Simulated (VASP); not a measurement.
# ZnS (P3m1) in VASP: electric field gradients with r2SCAN

Aim: the electric field gradients of ZnS with r2SCAN.

Program: VASP 6.6.1. These are calculated values, not measurements. Logs are shortened: lines on timing, memory, paths and dates and some standing lists are left out, and cuts for length are marked.

## Step 1: The cell of the first run

The structure is trigonal, space group P3m1 (No. 156). The conventional cell has a = 3.810 Å, b = 3.810 Å, c = 43.627 Å, α = 90.00°, β = 90.00°, γ = 120.00°. Zn (site symmetry 3m) has 4 S at 2.33 to 2.34 Å within 3.1 Å. Within 3.1 Å of Zn (site symmetry 3m) lie 4 S at 2.33 Å. Zn (site symmetry 3m) has 4 S at 2.34 Å within 3.1 Å. Within 3.1 Å of Zn (site symmetry 3m) lie 4 S at 2.33 to 2.34 Å. Zn (site symmetry 3m) has 4 S at 2.33 Å within 3.1 Å. Within 3.1 Å of Zn (site symmetry 3m) lie 4 S at 2.33 to 2.34 Å. Zn (site symmetry 3m) has 4 S at 2.33 Å within 3.1 Å. Zn (site symmetry 3m) has 4 S at 2.33 Å within 3.1 Å.

## Step 2: Electric field gradients, r2SCAN

File POSCAR:

```
ZnS
1.0
    3.8095402906      0.0000000000      0.0000000000
   -1.9047701453      3.2991586684      0.0000000000
    0.0000000000      0.0000000000     43.6273260300
Zn S
14 14
Direct
    0.0000000000      0.0000000000      0.1429055400
    0.6666666667      0.3333333333      0.0714636100
    0.0000000000      0.0000000000      0.5714237300
    0.0000000000      0.0000000000      0.7856916800
    0.3333333333      0.6666666667      0.7142483800
    0.3333333333      0.6666666667      0.2856715900
    0.6666666667      0.3333333333      0.2143497500
    0.6666666667      0.3333333333      0.6429458100
    0.3333333333      0.6666666667      0.4285702000
    0.0000000000      0.0000000000      0.9286234100
    0.6666666667      0.3333333333      0.4999091400
    0.0000000000      0.0000000000      0.3571637500
    0.3333333333      0.6666666667      0.0000910200
    0.3333333333      0.6666666667      0.8571883300
    0.3333333333      0.6666666667      0.7677524900
    0.0000000000      0.0000000000      0.9822087700
    0.0000000000      0.0000000000      0.1964826000
    0.6666666667      0.3333333333      0.6964299800
    0.3333333333      0.6666666667      0.9107168300
    0.3333333333      0.6666666667      0.4820633500
    0.0000000000      0.0000000000      0.4107504200
    0.3333333333      0.6666666667      0.3391965300
    0.6666666667      0.3333333333      0.5534313800
    0.0000000000      0.0000000000      0.8392666800
    0.3333333333      0.6666666667      0.0536096200
    0.6666666667      0.3333333333      0.2678348200
    0.0000000000      0.0000000000      0.6250375600
    0.6666666667      0.3333333333      0.1249680500
```

File INCAR.step1:

```
PREC = Accurate
ENCUT = 520
ISMEAR = -1
SIGMA = 0.02
LREAL = Auto
LASPH = T
NELM = 60
NBANDS = 146
GGA = PE
ALGO = Normal
EDIFF = 1E-4
LWAVE = T
LCHARG = F
LUSENCCL = F
```

File INCAR.step2:

```
PREC = Accurate
ENCUT = 520
EDIFF = 1E-8
ISMEAR = -1
SIGMA = 0.02
LREAL = Auto
LASPH = T
NELM = 60
ALGO = Normal
ISIF = 2
LWAVE = F
LCHARG = F
METAGGA = R2SCAN
LMIXTAU = T
LEFG = T
NBANDS = 146
ISTART = 1
LUSENCCL = F
```

File KPOINTS:

```
Automatic mesh
0
Gamma
  8 8 1
```

Potentials or basis: VASP PAW PBE potentials, release 64 (Zn, S).

On the command line:

```bash
$ cat potpaw_PBE.64/Zn/POTCAR potpaw_PBE.64/S/POTCAR > POTCAR
$ cp INCAR.step1 INCAR
$ mpirun -np 1 vasp_std > vasp.out
$ cp INCAR.step2 INCAR
$ mpirun -np 1 vasp_std > vasp.out
```

OUTCAR:

```text
PREC = Accurate
   ENCUT = 520
   EDIFF = 1E-8
   ISMEAR = -1
   LREAL = Auto
   LASPH = T
   NELM = 60
   ISIF = 2
   METAGGA = R2SCAN
   ISTART = 1

 ion  position               nearest neighbor table
   1  0.000  0.000  0.143-  28 2.33  28 2.33  28 2.33  17 2.34
   2  0.667  0.333  0.071-  25 2.33  25 2.33  25 2.33  28 2.33
   3  0.000  0.000  0.571-  23 2.34  23 2.34  23 2.34  27 2.34
   4  0.000  0.000  0.786-  15 2.33  15 2.33  15 2.33  24 2.34
   5  0.333  0.667  0.714-  18 2.33  18 2.33  18 2.33  15 2.33
   6  0.333  0.667  0.286-  26 2.33  26 2.33  26 2.33  22 2.34
[... 20 lines left out ...]
  27  0.000  0.000  0.625-   8 2.33   8 2.33   8 2.33   3 2.34
  28  0.667  0.333  0.125-   2 2.33   1 2.33   1 2.33   1 2.33

  LATTYP: Found a hexagonal cell.
 ALAT       =     3.8095402906
 C/A-ratio  =    11.4521235378

  Lattice vectors:

 A1 = (   3.8095402906,   0.0000000000,   0.0000000000)
 A2 = (  -1.9047701453,   3.2991586684,   0.0000000000)
 A3 = (   0.0000000000,   0.0000000000,  43.6273260300)

Analysis of symmetry for initial positions (statically):
=====================================================================
 Subroutine PRICEL returns:
 Original cell was already a primitive cell.

 Routine SETGRP: Setting up the symmetry group for a
 hexagonal supercell.

 Subroutine GETGRP returns: Found  6 space group operations
 (whereof  6 operations were pure point group operations)
 out of a pool of 24 trial point group operations.

The static configuration has the point symmetry C_3v.

Analysis of symmetry for dynamics (positions and initial velocities):
=====================================================================
 Subroutine PRICEL returns:
 Original cell was already a primitive cell.

 Routine SETGRP: Setting up the symmetry group for a
 hexagonal supercell.

 Subroutine GETGRP returns: Found  6 space group operations
 (whereof  6 operations were pure point group operations)
 out of a pool of 24 trial point group operations.

The dynamic configuration has the point symmetry C_3v.

 Subroutine INISYM returns: Found  6 space group operations
 (whereof  6 operations are pure point group operations),
 and found     1 'primitive' translations

----------------------------------------------------------------------------------------

                                     Primitive cell

  volume of cell :     548.3204

  direct lattice vectors                    reciprocal lattice vectors
     3.809540291  0.000000000  0.000000000     0.262498864  0.151553790 -0.000000000
    -1.904770145  3.299158668  0.000000000     0.000000000  0.303107580  0.000000000
     0.000000000  0.000000000 43.627326030     0.000000000 -0.000000000  0.022921414

  length of vectors
     3.809540291  3.809540291 43.627326030     0.303107580  0.303107580  0.022921414

  position of ions in fractional coordinates (direct lattice)
     0.000000000  0.000000000  0.142905540
     0.666666667  0.333333333  0.071463610
     0.000000000  0.000000000  0.571423730
     0.000000000  0.000000000  0.785691680
     0.333333333  0.666666667  0.714248380
     0.333333333  0.666666667  0.285671590
[... 20 lines left out ...]
     0.000000000  0.000000000  0.625037560
     0.666666667  0.333333333  0.124968050

  ion indices of the primitive-cell ions
   primitive index   ion index
                 1           1
                 2           2
                 3           3
                 4           4
                 5           5
                 6           6
[... 20 lines left out ...]
                27          27
                28          28

----------------------------------------------------------------------------------------

 KPOINTS: Automatic mesh

Automatic generation of k-mesh.
 Grid dimensions read from file:
 generate k-points for:    8    8    1
[... 33 lines left out ...]
   total plane-waves  NPLWV = 254016
   dimension x,y,z NGX =    28 NGY =   28 NGZ =  324
   dimension x,y,z NGXF=    56 NGYF=   56 NGZF=  648
   ions per type =              14  14
   NGX,Y,Z   is equivalent  to a cutoff of  12.22, 12.22, 12.35 a.u.
   NGXF,Y,Z  is equivalent  to a cutoff of  24.44, 24.44, 24.69 a.u.
 SYSTEM =  unknown system
   PREC   = accura    normal or accurate (medium, high low for compatibility)
   ISTART =      1    job   : 0-new  1-cont  2-samecut
   ICHARG =      0    charge: 1-file 2-atom 10-const
   ISPIN  =      1    spin polarized calculation?
   LNONCOLLINEAR =      F non collinear calculations
   LSORBIT =      F    spin-orbit coupling
   LASPH  =      T    aspherical Exc in radial PAW
   ENCUT  =  520.0 eV  38.22 Ry    6.18 a.u.   7.08  7.08 81.12*2*pi/ulx,y,z
   NELM   =     60;   NELMIN=  2; NELMDL=  0     # of ELM steps
   EDIFF  = 0.1E-07   stopping-criterion for ELM
   LREAL  =      T    real-space projection
   EDIFFG = 0.1E-06   stopping-criterion for IOM
   NSW    =      0    number of steps for IOM
   IBRION =     -1    ionic relax: 0-MD 1-quasi-New 2-CG
   NFREE  =      0    steps in history (QN), initial steepest desc. (CG)
   ISIF   =      2    stress and relaxation
   ISYM   =      2    0-nonsym 1-usesym 2-fastsym
   POTIM  = 0.5000    time-step for ionic-motion
   TEBEG  =    0.0;   TEEND  =   0.0 temperature during run
   PSTRESS=    0.0 pullay stress
   NELECT =     252.0000    total number of electrons
   NUPDOWN=      -1.0000    fix difference up-down
   EMIN   =  10.00;   EMAX   =-10.00  energy-range for DOS
   EFERMI =   0.00;   METHOD = LEGACY
   ISMEAR =    -1;   SIGMA  =   0.02  broadening in eV -4-tet -1-fermi 0-gaus
   EFERMI_NEDOS =   21; number of points for ismear=-14 and -15
   IALGO  =     38    algorithm
   IMIX   =      4    mixing-type and parameters
     AMIX     =   0.40;   BMIX     =  1.00
     AMIX_MAG =   1.60;   BMIX_MAG =  1.00
  volume/ion in A,a.u.               =      19.58       132.15
  Fermi-wavevector in a.u.,A,eV,Ry     =   1.263369  2.387421 21.716276  1.596101
  Thomas-Fermi vector in A             =   2.396729
   LORBIT       =      0    0 simple, 1 ext, 2 COOP (PROOUT), +10 PAW based schemes
   METAGGA = R2SCAN    functional components
   LHFCALC =     F    Hartree Fock is set to
   AEXX    =    0.0000 exact exchange contribution
   IVDW    =     0    specifies the selected vdW correction
   LEPSILON=     F    determine dielectric tensor
   LRPA    =     F    only Hartree local field effects (RPA)
 non-spin polarized calculation
  energy-cutoff  :      520.00
  volume of cell :      548.32
 maximum number of plane-waves:     14829
   NGX = 15   NGY = 15   NGZ =163

 number of electron     252.0000014 magnetization

 Free energy of the ion-electron system (eV)
  ---------------------------------------------------
  ext. energy  EPLUGINS =         0.00000000
  ---------------------------------------------------
  free energy    TOTEN  =      -264.11319095 eV

  energy without entropy =     -264.11319095  energy(sigma->0) =     -264.11319095

 E-fermi :   2.3368     XC(G=0): -10.3182

 val. band max:        1.9085130695   @ k =   0.0000   0.0000   0.0000
 cond. band min:       4.6504243646   @ k =   0.0000   0.0000   0.0000
 fundamental gap:      2.7419112951
 Fermi energy:         2.3368208641

 k-point     1 :       0.0000    0.0000    0.0000
  band No.  band energies     occupation
      1     -11.8320      2.00000
      2     -11.7944      2.00000
      3     -11.7876      2.00000
      4     -11.6751      2.00000
      5     -11.6737      2.00000
      6     -11.4980      2.00000
[... 1399 lines left out ...]
    137       7.4380      0.00000
    138       7.6259      0.00000
 [bands above 138 left out]

------------------------ aborting loop because EDIFF is reached ----------------------------------------

  FORCE on cell =-STRESS in cart. coord.  units (eV):
  Direction    XX          YY          ZZ          XY          YZ          ZX
  --------------------------------------------------------------------------------------
  -------------------------------------------------------------------------------------
  Total       -0.1191203     -0.1191203     -0.0538902     -0.0000000     -0.0000000     -0.0000000
  in kB       -0.3480663     -0.3480663     -0.1574658     -0.0000000     -0.0000000     -0.0000000
  external PRESSURE =      -0.2845328 kB  Pullay stress =       0.0000000 kB

 VOLUME and BASIS-vectors are now :
 -----------------------------------------------------------------------------
  energy-cutoff  :      520.00
  volume of cell :      548.32
      direct lattice vectors                 reciprocal lattice vectors
     3.809540291  0.000000000  0.000000000     0.262498864  0.151553790 -0.000000000
    -1.904770145  3.299158668  0.000000000     0.000000000  0.303107580  0.000000000
     0.000000000  0.000000000 43.627326030     0.000000000 -0.000000000  0.022921414

 POSITION                                       TOTAL-FORCE (eV/Angst)
 -----------------------------------------------------------------------------------
      0.00000      0.00000      6.23459         0.000000      0.000000      0.016053
      1.90477      1.09972      3.11777        -0.000000     -0.000000     -0.010597
      0.00000      0.00000     24.92969         0.000000      0.000000     -0.024121
      0.00000      0.00000     34.27763         0.000000     -0.000000     -0.015165
     -0.00000      2.19944     31.16075        -0.000000     -0.000000      0.011658
     -0.00000      2.19944     12.46309         0.000000     -0.000000      0.001049
[... 20 lines left out ...]
      0.00000      0.00000     27.26872         0.000000     -0.000000      0.002104
      1.90477      1.09972      5.45202         0.000000     -0.000000     -0.008847
 -----------------------------------------------------------------------------------
    total drift:                               -0.000010     -0.000002     -0.035340

  FREE ENERGIE OF THE ION-ELECTRON SYSTEM (eV)
  ---------------------------------------------------
  free  energy   TOTEN  =      -264.1131909533 eV

  energy  without entropy=     -264.1131909532  energy(sigma->0) =     -264.11319095

 Electric field gradients (V/A^2)
---------------------------------------------------------------------
 ion       V_xx      V_yy      V_zz      V_xy      V_xz      V_yz
---------------------------------------------------------------------
   1       0.259     0.260    -0.519     0.001    -0.000     0.000
   2      -0.244    -0.238     0.482     0.006     0.000    -0.000
   3       0.183     0.185    -0.368     0.001     0.000    -0.000
   4       0.177     0.178    -0.356     0.001    -0.000     0.000
   5      -0.279    -0.272     0.551     0.006     0.000    -0.000
   6      -0.350    -0.344     0.694     0.006    -0.000     0.000
[... 20 lines left out ...]
  27      -1.175    -1.174     2.349     0.000    -0.000     0.000
  28      -0.402    -0.402     0.804    -0.000     0.000    -0.000
---------------------------------------------------------------------

 Electric field gradients after diagonalization (V/A^2)
 (convention: |V_zz| > |V_xx| > |V_yy|)
----------------------------------------------------------------------
 ion       V_xx      V_yy      V_zz     asymmetry (V_yy - V_xx)/ V_zz
----------------------------------------------------------------------
   1       0.261     0.258    -0.519       0.005
   2      -0.248    -0.235     0.482       0.026
   3       0.185     0.183    -0.368       0.007
   4       0.179     0.177    -0.356       0.006
   5      -0.282    -0.269     0.551       0.024
   6      -0.354    -0.341     0.694       0.019
[... 20 lines left out ...]
  27      -1.175    -1.174     2.349       0.000
  28      -0.402    -0.401     0.804       0.001
----------------------------------------------------------------------

           NMR quadrupolar parameters

 Cq : quadrupolar parameter    Cq=e*Q*V_zz/h
 eta: asymmetry parameters     (V_yy - V_xx)/ V_zz
 Q  : nuclear electric quadrupole moment in mb (millibarn)
----------------------------------------------------------------------
 ion       Cq(MHz)       eta       Q (mb)
----------------------------------------------------------------------
   1      -0.001       0.005       1.000
   2       0.001       0.026       1.000
   3      -0.001       0.007       1.000
   4      -0.001       0.006       1.000
   5       0.001       0.024       1.000
   6       0.002       0.019       1.000
[... 20 lines left out ...]
  27       0.006       0.000       1.000
  28       0.002       0.001       1.000
----------------------------------------------------------------------
```

It took 14 min on 1 × NVIDIA H100 80GB with 1 thread of Intel Xeon Platinum 8481C at 2.70GHz (Sapphire Rapids), shared host; peak memory 1.8 GiB.

Results:

| Property | Result |
| --- | --- |
| Free energy | -264.1132 eV |
| Pressure | 0.0 GPa |
| Largest force | 0.034 eV/Å |
| Band gap on the k mesh | 2.74 eV |
| Largest electric field gradient by atom | Zn -0.5, +0.5, -0.4, +0.6, +0.7, +0.8, +0.1, -0.6, -0.1 (each value once); S +0.7, +2.1, +2.0, +0.2, +2.4, +0.3, +1.9, +0.9, +1.1, +0.4, +2.3, +0.8 (each value once) V/Å² |

Forces in eV/Å, atoms in the order of the input:
```
Zn   0.000  0.000  0.016
Zn   0.000  0.000 -0.011
Zn   0.000  0.000 -0.024
Zn   0.000  0.000 -0.015
Zn   0.000  0.000  0.012
Zn   0.000  0.000  0.001
Zn   0.000  0.000  0.009
Zn   0.000  0.000 -0.022
Zn   0.000  0.000  0.002
Zn   0.000  0.000  0.034
Zn   0.000  0.000  0.006
Zn   0.000  0.000 -0.005
Zn   0.000  0.000  0.031
Zn   0.000  0.000 -0.021
S    0.000  0.000  0.000
S    0.000  0.000  0.008
S    0.000  0.000  0.008
S    0.000  0.000 -0.002
S    0.000  0.000 -0.003
S    0.000  0.000  0.008
S    0.000  0.000 -0.014
S    0.000  0.000 -0.006
S    0.000  0.000  0.000
S    0.000  0.000 -0.007
S    0.000  0.000 -0.003
S    0.000  0.000  0.008
S    0.000  0.000  0.002
S    0.000  0.000 -0.009
```

Levels at points of the mesh, in eV from the valence-band top:
```
           k point  band 124  band 125  band 126  band 127  band 128  band 129
(0.00, 0.00, 0.00)     -0.04      0.00      0.00      2.74      3.08      3.11
(0.50, 0.00, 0.00)     -0.99     -0.98     -0.90      3.74      3.76      3.88
```

Electric field gradients, principal values (V/Å²):
```
 atom   least  middle  greatest (by size)
 1 Zn   0.258   0.261              -0.519
 2 Zn  -0.235  -0.248               0.482
 3 Zn   0.183   0.185              -0.368
 4 Zn   0.177   0.179              -0.356
 5 Zn  -0.269  -0.282               0.551
 6 Zn  -0.341  -0.354               0.694
 7 Zn  -0.307  -0.320               0.627
 8 Zn  -0.238  -0.250               0.488
 9 Zn  -0.411  -0.423               0.834
10 Zn  -0.040  -0.043               0.083
11 Zn  -0.318  -0.331               0.650
12 Zn   0.279   0.282              -0.560
13 Zn  -0.392  -0.405               0.798
14 Zn   0.045   0.057              -0.102
 15 S  -0.348  -0.348               0.696
 16 S  -1.052  -1.053               2.104
 17 S  -1.001  -1.002               2.003
 18 S  -0.105  -0.106               0.211
 19 S  -1.194  -1.195               2.389
 20 S  -0.126  -0.127               0.252
 21 S  -0.964  -0.964               1.928
 22 S  -0.474  -0.475               0.949
 23 S  -0.528  -0.529               1.058
 24 S  -1.207  -1.208               2.415
 25 S  -0.182  -0.183               0.366
 26 S  -0.117  -0.118               0.235
 27 S  -1.174  -1.175               2.349
 28 S  -0.401  -0.402               0.804
```

Caveat: without QUAD_EFG the Cq values of the log hold for a quadrupole moment of 1 mb, not for the nuclei; the PAW data sets were made with another functional, which shifts forces and pressure a little.
